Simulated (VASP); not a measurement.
# ZrAl3N4 (P4/mmm) in VASP: settings compared

The runs below take ZrAl3N4 through single point, relaxation of cell and atoms, with LDA, PBE.

Program: VASP 6.6.1. These are calculated values, not measurements. Logs are shortened: lines on timing, memory, paths and dates and some standing lists are left out, and cuts for length are marked.

## Step 1: The cell of the first run

It takes space group P4/mmm (No. 123, tetragonal). Conventional cell: a = 2.988 Å, b = 2.988 Å, c = 8.351 Å, α = 90.00°, β = 90.00°, γ = 90.00°. Within 2.8 Å of Zr (site symmetry 4/mmm) lie 6 N at 2.11 to 2.25 Å. Al (site symmetry 4mm) has 6 N at 1.96 to 2.22 Å within 2.6 Å. Al (site symmetry 4/mmm) has 6 N at 1.93 to 2.11 Å within 2.6 Å. N (site symmetry 4mm) has 5 Al at 1.93 to 2.11 Å and 1 Zr at 2.25 Å within 2.6 Å. N (site symmetry 4/mmm) has 6 Al at 1.96 to 2.11 Å within 2.6 Å. Within 2.8 Å of N (site symmetry 4/mmm) lie 4 Zr at 2.11 Å and 2 Al at 2.22 Å.

## Step 2: Single point, LDA

Input file INCAR:

```
ALGO = Normal
EDIFF = 1E-6
ENCUT = 600
GGA_COMPAT = F
ISIF = 2
ISMEAR = 0
LASPH = T
LCHARG = F
LREAL = F
LWAVE = F
NBANDS = 30
NELM = 120
PREC = Accurate
SIGMA = 0.1
```

Input file KPOINTS:

```
k-points
0
Gamma
  12 12 6
```

Input file POSCAR:

```
ZrAl3N4
1.0
    2.9878395306      0.0000000000      0.0000000000
    0.0000000000      2.9878395306      0.0000000000
    0.0000000000      0.0000000000      8.3510220966
Zr Al N
1 3 4
Direct
    0.0000000000      0.0000000000      0.0000000000
    0.5000000000      0.5000000000      0.2656744448
    0.0000000000      0.0000000000      0.5000000000
    0.5000000000      0.5000000000      0.7343255552
    0.0000000000      0.0000000000      0.2690483521
    0.5000000000      0.5000000000      0.5000000000
    0.0000000000      0.0000000000      0.7309516479
    0.5000000000      0.5000000000      0.0000000000
```

Potentials or basis: VASP PAW LDA potentials, release 64 (Zr_sv, Al, N).

On the command line:

```sh
$ cat potpaw_LDA.64/Zr_sv/POTCAR potpaw_LDA.64/Al/POTCAR potpaw_LDA.64/N/POTCAR > POTCAR
$ mpirun -np 1 vasp_std > vasp.out
```

OUTCAR:

```text
EDIFF = 1E-6
   ENCUT = 600
   ISIF = 2
   ISMEAR = 0
   LASPH = T
   LREAL = F
   NELM = 120
   PREC = Accurate

 ion  position               nearest neighbor table
   1  0.000  0.000  0.000-   8 2.11   8 2.11   8 2.11   8 2.11   5 2.25   7 2.25   4 3.06   4 3.06
                             2 3.06   4 3.06   2 3.06   2 3.06   4 3.06   2 3.06
   2  0.500  0.500  0.266-   6 1.96   5 2.11   5 2.11   5 2.11   5 2.11   8 2.22   3 2.88   3 2.88
                             3 2.88   3 2.88   1 3.06   1 3.06   1 3.06   1 3.06
   3  0.000  0.000  0.500-   5 1.93   7 1.93   6 2.11   6 2.11   6 2.11   6 2.11   4 2.88   4 2.88
                             2 2.88   4 2.88   2 2.88   2 2.88   4 2.88   2 2.88
   4  0.500  0.500  0.734-   6 1.96   7 2.11   7 2.11   7 2.11   7 2.11   8 2.22   3 2.88   3 2.88
                             3 2.88   3 2.88   1 3.06   1 3.06   1 3.06   1 3.06
   5  0.000  0.000  0.269-   3 1.93   2 2.11   2 2.11   2 2.11   2 2.11   1 2.25
   6  0.500  0.500  0.500-   2 1.96   4 1.96   3 2.11   3 2.11   3 2.11   3 2.11
   7  0.000  0.000  0.731-   3 1.93   4 2.11   4 2.11   4 2.11   4 2.11   1 2.25
   8  0.500  0.500  0.000-   1 2.11   1 2.11   1 2.11   1 2.11   4 2.22   2 2.22

  LATTYP: Found a simple tetragonal cell.
 ALAT       =     2.9878395306
 C/A-ratio  =     2.7950035506

  Lattice vectors:

 A1 = (   2.9878395306,   0.0000000000,   0.0000000000)
 A2 = (   0.0000000000,   2.9878395306,   0.0000000000)
 A3 = (   0.0000000000,   0.0000000000,   8.3510220966)

Analysis of symmetry for initial positions (statically):
=====================================================================
 Subroutine PRICEL returns:
 Original cell was already a primitive cell.

 Routine SETGRP: Setting up the symmetry group for a
 simple tetragonal supercell.

 Subroutine GETGRP returns: Found 16 space group operations
 (whereof 16 operations were pure point group operations)
 out of a pool of 16 trial point group operations.

The static configuration has the point symmetry D_4h.

Analysis of symmetry for dynamics (positions and initial velocities):
=====================================================================
 Subroutine PRICEL returns:
 Original cell was already a primitive cell.

 Routine SETGRP: Setting up the symmetry group for a
 simple tetragonal supercell.

 Subroutine GETGRP returns: Found 16 space group operations
 (whereof 16 operations were pure point group operations)
 out of a pool of 16 trial point group operations.

The dynamic configuration has the point symmetry D_4h.

 Subroutine INISYM returns: Found 16 space group operations
 (whereof 16 operations are pure point group operations),
 and found     1 'primitive' translations

----------------------------------------------------------------------------------------

                                     Primitive cell

  volume of cell :      74.5511

  direct lattice vectors                    reciprocal lattice vectors
     2.987839531  0.000000000  0.000000000     0.334689996  0.000000000  0.000000000
     0.000000000  2.987839531  0.000000000     0.000000000  0.334689996  0.000000000
     0.000000000  0.000000000  8.351022097     0.000000000  0.000000000  0.119745821

  length of vectors
     2.987839531  2.987839531  8.351022097     0.334689996  0.334689996  0.119745821

  position of ions in fractional coordinates (direct lattice)
     0.000000000  0.000000000  0.000000000
     0.500000000  0.500000000  0.265674445
     0.000000000  0.000000000  0.500000000
     0.500000000  0.500000000  0.734325555
     0.000000000  0.000000000  0.269048352
     0.500000000  0.500000000  0.500000000
     0.000000000  0.000000000  0.730951648
     0.500000000  0.500000000  0.000000000

  ion indices of the primitive-cell ions
   primitive index   ion index
                 1           1
                 2           2
                 3           3
                 4           4
                 5           5
                 6           6
                 7           7
                 8           8

----------------------------------------------------------------------------------------

 KPOINTS: k-points

Automatic generation of k-mesh.
 Grid dimensions read from file:
 generate k-points for:   12   12    6

 Generating k-lattice:

  Cartesian coordinates                     Fractional coordinates (reciprocal lattice)
     0.027890833  0.000000000  0.000000000     0.083333333  0.000000000  0.000000000
     0.000000000  0.027890833  0.000000000     0.000000000  0.083333333  0.000000000
     0.000000000  0.000000000  0.019957637     0.000000000  0.000000000  0.166666667

  Length of vectors
     0.027890833  0.027890833  0.019957637

  Shift w.r.t. Gamma in fractional coordinates (k-lattice)
     0.000000000  0.000000000  0.000000000

 Subroutine IBZKPT returns following result:
 ===========================================

 Found    112 irreducible k-points:

 Following reciprocal coordinates:
            Coordinates               Weight
  0.000000  0.000000  0.000000      1.000000
  0.083333  0.000000  0.000000      4.000000
  0.166667  0.000000  0.000000      4.000000
  0.250000  0.000000  0.000000      4.000000
  0.333333  0.000000  0.000000      4.000000
  0.416667  0.000000  0.000000      4.000000
[... 16 lines left out ...]
  0.333333  0.333333  0.000000      4.000000
  0.416667  0.333333  0.000000      8.000000
 [... further k-points ...]
   k-points           NKPTS =    112   k-points in BZ     NKDIM =    112   number of bands    NBANDS=     30
   number of dos      NEDOS =    301   number of ions     NIONS =      8
   total plane-waves  NPLWV =  40320
   dimension x,y,z NGX =    24 NGY =   24 NGZ =   70
   dimension x,y,z NGXF=    48 NGYF=   48 NGZF=  140
   ions per type =               1   3   4
   NGX,Y,Z   is equivalent  to a cutoff of  13.35, 13.35, 13.94 a.u.
   NGXF,Y,Z  is equivalent  to a cutoff of  26.71, 26.71, 27.87 a.u.
 SYSTEM =  unknown system
   PREC   = accura    normal or accurate (medium, high low for compatibility)
   ISTART =      0    job   : 0-new  1-cont  2-samecut
   ICHARG =      2    charge: 1-file 2-atom 10-const
   ISPIN  =      1    spin polarized calculation?
   LNONCOLLINEAR =      F non collinear calculations
   LSORBIT =      F    spin-orbit coupling
   LASPH  =      T    aspherical Exc in radial PAW
   ENCUT  =  600.0 eV  44.10 Ry    6.64 a.u.   5.97  5.97 16.68*2*pi/ulx,y,z
   NELM   =    120;   NELMIN=  2; NELMDL= -5     # of ELM steps
   EDIFF  = 0.1E-05   stopping-criterion for ELM
   LREAL  =      F    real-space projection
   EDIFFG = 0.1E-04   stopping-criterion for IOM
   NSW    =      0    number of steps for IOM
   IBRION =     -1    ionic relax: 0-MD 1-quasi-New 2-CG
   NFREE  =      0    steps in history (QN), initial steepest desc. (CG)
   ISIF   =      2    stress and relaxation
   ISYM   =      2    0-nonsym 1-usesym 2-fastsym
   POTIM  = 0.5000    time-step for ionic-motion
   TEBEG  =    0.0;   TEEND  =   0.0 temperature during run
   PSTRESS=    0.0 pullay stress
   NELECT =      41.0000    total number of electrons
   NUPDOWN=      -1.0000    fix difference up-down
   EMIN   =  10.00;   EMAX   =-10.00  energy-range for DOS
   EFERMI =   0.00;   METHOD = LEGACY
   ISMEAR =     0;   SIGMA  =   0.10  broadening in eV -4-tet -1-fermi 0-gaus
   EFERMI_NEDOS =   21; number of points for ismear=-14 and -15
   IALGO  =     38    algorithm
   IMIX   =      4    mixing-type and parameters
     AMIX     =   0.40;   BMIX     =  1.00
     AMIX_MAG =   1.60;   BMIX_MAG =  1.00
  volume/ion in A,a.u.               =       9.32        62.89
  Fermi-wavevector in a.u.,A,eV,Ry     =   1.341276  2.534644 24.477160  1.799021
  Thomas-Fermi vector in A             =   2.469522
   LORBIT       =      0    0 simple, 1 ext, 2 COOP (PROOUT), +10 PAW based schemes
   GGA     = CA    functional components
   LHFCALC =     F    Hartree Fock is set to
   AEXX    =    0.0000 exact exchange contribution
   IVDW    =     0    specifies the selected vdW correction
   LEPSILON=     F    determine dielectric tensor
   LRPA    =     F    only Hartree local field effects (RPA)
 non-spin polarized calculation
 Gauss-broadening in eV      SIGMA  =   0.10
  energy-cutoff  :      600.00
  volume of cell :       74.55
 maximum number of plane-waves:      2526
 NGX is ok and might be reduce to    24

 number of electron      41.0000005 magnetization

 Free energy of the ion-electron system (eV)
  ---------------------------------------------------
  ext. energy  EPLUGINS =         0.00000000
  ---------------------------------------------------
  free energy    TOTEN  =       -69.07415064 eV

  energy without entropy =      -69.06627044  energy(sigma->0) =      -69.07021054

 E-fermi :  12.2548     XC(G=0): -12.5672

 val. band max:       12.2371821663   @ k =   0.4167   0.3333   0.3333
 cond. band min:      12.2641053019   @ k =   0.4167   0.2500   0.1667
 fundamental gap:      0.0269231356
 Fermi energy:        12.2548184387

 k-point     1 :       0.0000    0.0000    0.0000
  band No.  band energies     occupation
      1     -36.7655      2.00000
      2     -15.3932      2.00000
      3     -14.6859      2.00000
      4     -14.6859      2.00000
      5      -7.0127      2.00000
      6      -5.2904      2.00000
[... 22 lines left out ...]
     29      16.3384      0.00000
     30      17.7733      0.00000

 k-point     2 :       0.0833    0.0000    0.0000
  band No.  band energies     occupation
      1     -36.7564      2.00000
      2     -15.3808      2.00000
      3     -14.8017      2.00000
      4     -14.6718      2.00000
      5      -6.9259      2.00000
      6      -5.2242      2.00000
[... 22 lines left out ...]
     29      16.7171      0.00000
     30      17.9417      0.00000

 k-point     3 :       0.1667    0.0000    0.0000
  band No.  band energies     occupation
      1     -36.7314      2.00000
      2     -15.3469      2.00000
      3     -15.1037      2.00000
      4     -14.6330      2.00000
      5      -6.6721      2.00000
      6      -5.0324      2.00000
[... 22 lines left out ...]
     29      17.7950      0.00000
     30      17.7963      0.00000

 k-point     4 :       0.2500    0.0000    0.0000
  band No.  band energies     occupation
      1     -36.6969      2.00000
      2     -15.4872      2.00000
      3     -15.3000      2.00000
      4     -14.5792      2.00000
      5      -6.2682      2.00000
      6      -4.7379      2.00000
[... 22 lines left out ...]
     29      19.0393      0.00000
     30      19.0550      0.00000

 k-point     5 :       0.3333    0.0000    0.0000
  band No.  band energies     occupation
      1     -36.6621      2.00000
      2     -15.8436      2.00000
      3     -15.2527      2.00000
      4     -14.5245      2.00000
      5      -5.7410      2.00000
      6      -4.3907      2.00000
[... 22 lines left out ...]
     29      19.6221      0.00000
     30      19.6340      0.00000
[... 526 lines left out ...]
     29      19.0905      0.00000
     30      19.5004      0.00000

 k-point    22 :       0.5000    0.2500    0.0000
  band No.  band energies     occupation
      1     -36.5627      2.00000
      2     -15.9529      2.00000
      3     -15.1330      2.00000
      4     -15.1181      2.00000
      5      -4.1099      2.00000
      6      -4.0184      2.00000
[... 22 lines left out ...]
     29      19.3017      0.00000
     30      19.5960      0.00000

 k-point    23 :       0.3333    0.3333    0.0000
  band No.  band energies     occupation
      1     -36.5635      2.00000
      2     -15.5958      2.00000
      3     -15.4658      2.00000
      4     -15.1362      2.00000
      5      -4.6868      2.00000
      6      -3.6456      2.00000
[... 22 lines left out ...]
     29      18.7103      0.00000
     30      19.0742      0.00000

 k-point    24 :       0.4167    0.3333    0.0000
  band No.  band energies     occupation
      1     -36.5391      2.00000
      2     -15.7577      2.00000
      3     -15.4450      2.00000
      4     -15.1073      2.00000
      5      -4.2346      2.00000
      6      -3.8554      2.00000
[... 22 lines left out ...]
     29      18.8628      0.00000
     30      19.1450      0.00000

 [... further k-points ...]

------------------------ aborting loop because EDIFF is reached ----------------------------------------

  FORCE on cell =-STRESS in cart. coord.  units (eV):
  Direction    XX          YY          ZZ          XY          YZ          ZX
  --------------------------------------------------------------------------------------
  -------------------------------------------------------------------------------------
  Total        0.2206083      0.2206083      0.3041167      0.0000000      0.0000000     -0.0000000
  in kB        4.7410900      4.7410900      6.5357687      0.0000000      0.0000000     -0.0000000
  external PRESSURE =       5.3393162 kB  Pullay stress =       0.0000000 kB

 VOLUME and BASIS-vectors are now :
 -----------------------------------------------------------------------------
  energy-cutoff  :      600.00
  volume of cell :       74.55
      direct lattice vectors                 reciprocal lattice vectors
     2.987839531  0.000000000  0.000000000     0.334689996  0.000000000  0.000000000
     0.000000000  2.987839531  0.000000000     0.000000000  0.334689996  0.000000000
     0.000000000  0.000000000  8.351022097     0.000000000  0.000000000  0.119745821

 POSITION                                       TOTAL-FORCE (eV/Angst)
 -----------------------------------------------------------------------------------
      0.00000      0.00000      0.00000         0.000000      0.000000      0.000000
      1.49392      1.49392      2.21865        -0.000000      0.000000     -0.025263
      0.00000      0.00000      4.17551         0.000000      0.000000      0.000000
      1.49392      1.49392      6.13237         0.000000     -0.000000      0.025263
      0.00000      0.00000      2.24683         0.000000      0.000000     -0.009947
      1.49392      1.49392      4.17551         0.000000      0.000000      0.000000
      0.00000      0.00000      6.10419         0.000000      0.000000      0.009947
      1.49392      1.49392      0.00000         0.000000      0.000000      0.000000
 -----------------------------------------------------------------------------------
    total drift:                                0.000000     -0.000000     -0.000000

  FREE ENERGIE OF THE ION-ELECTRON SYSTEM (eV)
  ---------------------------------------------------
  free  energy   TOTEN  =       -69.0741506377 eV

  energy  without entropy=      -69.0662704441  energy(sigma->0) =      -69.07021054
```

It took 6.7 min on 1 thread of Oxide Virtual Turin-like, shared host; peak memory 0.33 GiB.

What came out:

```
Free energy            : -69.0742 eV
Pressure               : 0.5 GPa
Largest force          : 0.025 eV/Å
Band gap on the k mesh : zero (an odd number of electrons rules out a gap without spin polarisation)
```

Forces on the atoms (eV/Å):
```
Zr   0.000  0.000  0.000
Al   0.000  0.000 -0.025
Al   0.000  0.000  0.000
Al   0.000  0.000  0.025
N    0.000  0.000 -0.010
N    0.000  0.000  0.000
N    0.000  0.000  0.010
N    0.000  0.000  0.000
```

Levels at points of the mesh, in eV from the Fermi level:
| k point | band 16 | band 17 | band 18 | band 19 | band 20 | band 21 | band 22 | band 23 | band 24 | band 25 |
| --- | --- | --- | --- | --- | --- | --- | --- | --- | --- | --- |
| (0.00, 0.00, 0.00) | -3.38 | -3.38 | -3.25 | -3.19 | -2.75 | -2.75 | 0.71 | 2.15 | 2.20 | 2.20 |
| (0.50, 0.00, 0.00) | -4.78 | -4.13 | -4.02 | -3.99 | -3.85 | 2.30 | 2.57 | 2.96 | 3.06 | 3.80 |
| (0.50, 0.50, 0.00) | -6.03 | -5.80 | -4.56 | -3.41 | -3.41 | -1.38 | -1.38 | 0.21 | 2.77 | 3.62 |
| (0.00, 0.00, 0.50) | -4.57 | -3.32 | -3.32 | -3.19 | -2.96 | -2.96 | 1.71 | 1.99 | 2.34 | 2.34 |
| (0.50, 0.00, 0.50) | -5.01 | -4.18 | -3.94 | -3.91 | -3.86 | 2.61 | 3.01 | 3.11 | 3.25 | 3.28 |
| (0.50, 0.50, 0.50) | -6.33 | -5.78 | -5.44 | -3.57 | -3.57 | -0.72 | -0.72 | 1.35 | 2.03 | 3.82 |

Caveat: an odd number of electrons without spin polarisation forces a metal; a magnetic or distorted state may lie lower.

(Continued in part 2 of 2.)

The gap in the log of VASP goes by the Fermi energy; the results here count the filled bands.